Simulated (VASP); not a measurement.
# GaAs (F-43m) in VASP: notebook, part 2 of 3

VASP 6.6.1. Earlier steps stand in the parts before.

## (3) Single point, PBEsol

File INCAR:

```
SYSTEM = GaAs
PREC = Accurate
ENCUT = 520
EDIFF = 1E-7
ISMEAR = 0
SIGMA = 0.01
LREAL = .FALSE.
LASPH = .TRUE.
NELM = 100
ALGO = Normal
ISIF = 2
LWAVE = .FALSE.
LCHARG = .FALSE.
GGA = PS
NBANDS = 16
```

File KPOINTS:

```
regular mesh
0
G
  12 12 12
  0 0 0
```

File POSCAR:

```
GaAs
1.0
    0.0000000000      2.8295586684      2.8295586684
    2.8295586684      0.0000000000      2.8295586684
    2.8295586684      2.8295586684      0.0000000000
Ga As
1 1
Direct
    0.0000000000      0.0000000000      0.0000000000
    0.7500000000      0.7500000000      0.7500000000
```

Potentials or basis: VASP PAW PBE potentials, release 64 (Ga_d, As).

Started as:

```console
cat potpaw_PBE.64/Ga_d/POTCAR potpaw_PBE.64/As/POTCAR > POTCAR
mpirun -np 1 vasp_std > vasp.out
```

OUTCAR:

```text
SYSTEM = GaAs
   PREC = Accurate
   ENCUT = 520
   EDIFF = 1E-7
   ISMEAR = 0
   LREAL = .FALSE.
   LASPH = .TRUE.
   NELM = 100
   ISIF = 2
   GGA = PS

 ion  position               nearest neighbor table
   1  0.000  0.000  0.000-   2 2.45   2 2.45   2 2.45   2 2.45
   2  0.750  0.750  0.750-   1 2.45   1 2.45   1 2.45   1 2.45

  LATTYP: Found a face centered cubic cell.
 ALAT       =     5.6591173368

  Lattice vectors:

 A1 = (   0.0000000000,   2.8295586684,   2.8295586684)
 A2 = (   2.8295586684,   0.0000000000,   2.8295586684)
 A3 = (   2.8295586684,   2.8295586684,   0.0000000000)

Analysis of symmetry for initial positions (statically):
=====================================================================
 Subroutine PRICEL returns:
 Original cell was already a primitive cell.

 Routine SETGRP: Setting up the symmetry group for a
 face centered cubic supercell.

 Subroutine GETGRP returns: Found 24 space group operations
 (whereof 24 operations were pure point group operations)
 out of a pool of 48 trial point group operations.

The static configuration has the point symmetry T_d .

Analysis of symmetry for dynamics (positions and initial velocities):
=====================================================================
 Subroutine PRICEL returns:
 Original cell was already a primitive cell.

 Routine SETGRP: Setting up the symmetry group for a
 face centered cubic supercell.

 Subroutine GETGRP returns: Found 24 space group operations
 (whereof 24 operations were pure point group operations)
 out of a pool of 48 trial point group operations.

The dynamic configuration has the point symmetry T_d .

 Subroutine INISYM returns: Found 24 space group operations
 (whereof 24 operations are pure point group operations),
 and found     1 'primitive' translations

----------------------------------------------------------------------------------------

                                     Primitive cell

  volume of cell :      45.3092

  direct lattice vectors                    reciprocal lattice vectors
     0.000000000  2.829558668  2.829558668    -0.176706002  0.176706002  0.176706002
     2.829558668  0.000000000  2.829558668     0.176706002 -0.176706002  0.176706002
     2.829558668  2.829558668  0.000000000     0.176706002  0.176706002 -0.176706002

  length of vectors
     4.001600244  4.001600244  4.001600244     0.306063774  0.306063774  0.306063774

  position of ions in fractional coordinates (direct lattice)
     0.000000000  0.000000000  0.000000000
     0.750000000  0.750000000  0.750000000

  ion indices of the primitive-cell ions
   primitive index   ion index
                 1           1
                 2           2

----------------------------------------------------------------------------------------

 KPOINTS: regular mesh

Automatic generation of k-mesh.
 Grid dimensions read from file:
 generate k-points for:   12   12   12

 Generating k-lattice:

  Cartesian coordinates                     Fractional coordinates (reciprocal lattice)
    -0.014725500  0.014725500  0.014725500     0.083333333  0.000000000  0.000000000
     0.014725500 -0.014725500  0.014725500     0.000000000  0.083333333  0.000000000
     0.014725500  0.014725500 -0.014725500     0.000000000  0.000000000  0.083333333

  Length of vectors
     0.025505314  0.025505314  0.025505314

  Shift w.r.t. Gamma in fractional coordinates (k-lattice)
     0.000000000  0.000000000  0.000000000

 Subroutine IBZKPT returns following result:
 ===========================================

 Found     72 irreducible k-points:

 Following reciprocal coordinates:
            Coordinates               Weight
  0.000000  0.000000  0.000000      1.000000
  0.083333  0.000000  0.000000      8.000000
  0.166667  0.000000  0.000000      8.000000
  0.250000  0.000000  0.000000      8.000000
  0.333333  0.000000  0.000000      8.000000
  0.416667  0.000000  0.000000      8.000000
[... 16 lines left out ...]
  0.500000  0.166667  0.000000     24.000000
 -0.416667  0.166667  0.000000     24.000000
 [... further k-points ...]
   k-points           NKPTS =     72   k-points in BZ     NKDIM =     72   number of bands    NBANDS=     16
   number of dos      NEDOS =    301   number of ions     NIONS =      2
   total plane-waves  NPLWV =  27000
   dimension x,y,z NGX =    30 NGY =   30 NGZ =   30
   dimension x,y,z NGXF=    60 NGYF=   60 NGZF=   60
   ions per type =               1   1
   NGX,Y,Z   is equivalent  to a cutoff of  12.46, 12.46, 12.46 a.u.
   NGXF,Y,Z  is equivalent  to a cutoff of  24.93, 24.93, 24.93 a.u.
 SYSTEM =  GaAs
   PREC   = accura    normal or accurate (medium, high low for compatibility)
   ISTART =      0    job   : 0-new  1-cont  2-samecut
   ICHARG =      2    charge: 1-file 2-atom 10-const
   ISPIN  =      1    spin polarized calculation?
   LNONCOLLINEAR =      F non collinear calculations
   LSORBIT =      F    spin-orbit coupling
   LASPH  =      T    aspherical Exc in radial PAW
   ENCUT  =  520.0 eV  38.22 Ry    6.18 a.u.   7.44  7.44  7.44*2*pi/ulx,y,z
   NELM   =    100;   NELMIN=  2; NELMDL= -5     # of ELM steps
   EDIFF  = 0.1E-06   stopping-criterion for ELM
   LREAL  =      F    real-space projection
   EDIFFG = 0.1E-05   stopping-criterion for IOM
   NSW    =      0    number of steps for IOM
   IBRION =     -1    ionic relax: 0-MD 1-quasi-New 2-CG
   NFREE  =      0    steps in history (QN), initial steepest desc. (CG)
   ISIF   =      2    stress and relaxation
   ISYM   =      2    0-nonsym 1-usesym 2-fastsym
   POTIM  = 0.5000    time-step for ionic-motion
   TEBEG  =    0.0;   TEEND  =   0.0 temperature during run
   PSTRESS=    0.0 pullay stress
   NELECT =      18.0000    total number of electrons
   NUPDOWN=      -1.0000    fix difference up-down
   EMIN   =  10.00;   EMAX   =-10.00  energy-range for DOS
   EFERMI =   0.00;   METHOD = LEGACY
   ISMEAR =     0;   SIGMA  =   0.01  broadening in eV -4-tet -1-fermi 0-gaus
   EFERMI_NEDOS =   21; number of points for ismear=-14 and -15
   IALGO  =     38    algorithm
   IMIX   =      4    mixing-type and parameters
     AMIX     =   0.40;   BMIX     =  1.00
     AMIX_MAG =   1.60;   BMIX_MAG =  1.00
  volume/ion in A,a.u.               =      22.65       152.88
  Fermi-wavevector in a.u.,A,eV,Ry     =   1.203475  2.274237 19.706016  1.448351
  Thomas-Fermi vector in A             =   2.339227
   LORBIT       =      0    0 simple, 1 ext, 2 COOP (PROOUT), +10 PAW based schemes
   GGA     = PS    functional components
   LHFCALC =     F    Hartree Fock is set to
   AEXX    =    0.0000 exact exchange contribution
   IVDW    =     0    specifies the selected vdW correction
   LEPSILON=     F    determine dielectric tensor
   LRPA    =     F    only Hartree local field effects (RPA)
 non-spin polarized calculation
 Gauss-broadening in eV      SIGMA  =   0.01
  energy-cutoff  :      520.00
  volume of cell :       45.31
 maximum number of plane-waves:      1243
 NGX is ok and might be reduce to    30
   NGX = 15   NGY = 15   NGZ = 15

 number of electron      17.9999993 magnetization

 Free energy of the ion-electron system (eV)
  ---------------------------------------------------
  ext. energy  EPLUGINS =         0.00000000
  ---------------------------------------------------
  free energy    TOTEN  =        -9.09252745 eV

  energy without entropy =       -9.09252745  energy(sigma->0) =       -9.09252745

 E-fermi :   3.8356     XC(G=0):  -9.7604

 val. band max:        3.7763953890   @ k =   0.0000   0.0000   0.0000
 cond. band min:       4.2112374433   @ k =   0.0000   0.0000   0.0000
 fundamental gap:      0.4348420543
 Fermi energy:         3.8355805008

 k-point     1 :       0.0000    0.0000    0.0000
  band No.  band energies     occupation
      1     -10.9914      2.00000
      2     -10.9914      2.00000
      3     -10.9914      2.00000
      4     -10.9120      2.00000
      5     -10.9120      2.00000
      6      -8.9552      2.00000
[... 8 lines left out ...]
     15      13.8791      0.00000
     16      13.8791      0.00000

 k-point     2 :       0.0833    0.0000    0.0000
  band No.  band energies     occupation
      1     -10.9978      2.00000
      2     -10.9898      2.00000
      3     -10.9898      2.00000
      4     -10.9122      2.00000
      5     -10.9122      2.00000
      6      -8.8731      2.00000
[... 8 lines left out ...]
     15      13.3164      0.00000
     16      13.3164      0.00000
[... 387 lines left out ...]
      5     -10.9068      2.00000
      6      -7.0553      2.00000
[... 8 lines left out ...]
     15      15.2036      0.00000
     16      15.6028      0.00000

 k-point    24 :      -0.4167    0.1667    0.0000
  band No.  band energies     occupation
      1     -11.0765      2.00000
      2     -10.9682      2.00000
      3     -10.9648      2.00000
      4     -10.9129      2.00000
      5     -10.9093      2.00000
      6      -6.9976      2.00000
[... 8 lines left out ...]
     15      14.0853      0.00000
     16      14.7545      0.00000

 [... further k-points ...]
[... 5 lines left out ...]
  --------------------------------------------------------------------------------------
  -------------------------------------------------------------------------------------
  Total        0.0452939      0.0452939      0.0452939      0.0000000     -0.0000000      0.0000000
  in kB        1.6016384      1.6016384      1.6016384      0.0000000     -0.0000000      0.0000000
  external PRESSURE =       1.6016384 kB  Pullay stress =       0.0000000 kB

 VOLUME and BASIS-vectors are now :
 -----------------------------------------------------------------------------
  energy-cutoff  :      520.00
  volume of cell :       45.31
      direct lattice vectors                 reciprocal lattice vectors
     0.000000000  2.829558668  2.829558668    -0.176706002  0.176706002  0.176706002
     2.829558668  0.000000000  2.829558668     0.176706002 -0.176706002  0.176706002
     2.829558668  2.829558668  0.000000000     0.176706002  0.176706002 -0.176706002

 POSITION                                       TOTAL-FORCE (eV/Angst)
 -----------------------------------------------------------------------------------
      0.00000      0.00000      0.00000        -0.000000     -0.000000     -0.000000
      4.24434      4.24434      4.24434         0.000000      0.000000      0.000000
 -----------------------------------------------------------------------------------
    total drift:                               -0.000000     -0.000000     -0.000000

  FREE ENERGIE OF THE ION-ELECTRON SYSTEM (eV)
  ---------------------------------------------------
  free  energy   TOTEN  =        -9.0925274542 eV

  energy  without entropy=       -9.0925274542  energy(sigma->0) =       -9.09252745
```

stdout:

```text
POSCAR found type information on POSCAR GaAs
 POSCAR found :  2 types and       2 ions
 scaLAPACK will be used
 -----------------------------------------------------------------------------
|                                                                             |
|                                                                             |
|     You enforced a specific xc type in the INCAR file but a different       |
|     I HOPE YOU KNOW WHAT YOU ARE DOING!                                     |
|                                                                             |
 -----------------------------------------------------------------------------

 LDA part: xc-table for (Slater+PW92), standard interpolation
 POSCAR, INCAR and KPOINTS ok, starting setup
 FFT: planning ... GRIDC
 FFT: planning ... GRID_SOFT
 FFT: planning ... GRID
 WAVECAR not read
 entering main loop
```

Run time: 25 s. Hardware: 1 thread of AMD EPYC 9R45 (Zen 5), shared host; peak memory 0.17 GiB.

Results:

| Quantity | Value |
| --- | --- |
| Free energy | -9.0925 eV |
| Pressure | 0.2 GPa |
| Band gap on the k mesh | 0.43 eV, direct |

Levels at points of the mesh, in eV from the valence-band top:
| k point | band 6 | band 7 | band 8 | band 9 | band 10 | band 11 | band 12 | band 13 |
| --- | --- | --- | --- | --- | --- | --- | --- | --- |
| (0.00, 0.00, 0.00) | -12.73 | 0.00 | 0.00 | 0.00 | 0.43 | 3.69 | 3.69 | 3.69 |
| (0.50, 0.00, 0.00) | -10.96 | -6.66 | -1.14 | -1.14 | 0.92 | 4.58 | 4.58 | 7.58 |
| (0.50, 0.50, 0.00) | -10.22 | -6.84 | -2.69 | -2.69 | 1.36 | 1.57 | 10.11 | 10.11 |

Caveat: the PAW data sets were made with another functional, which shifts forces and pressure a little.

(Part 2 of 3 ends here.)
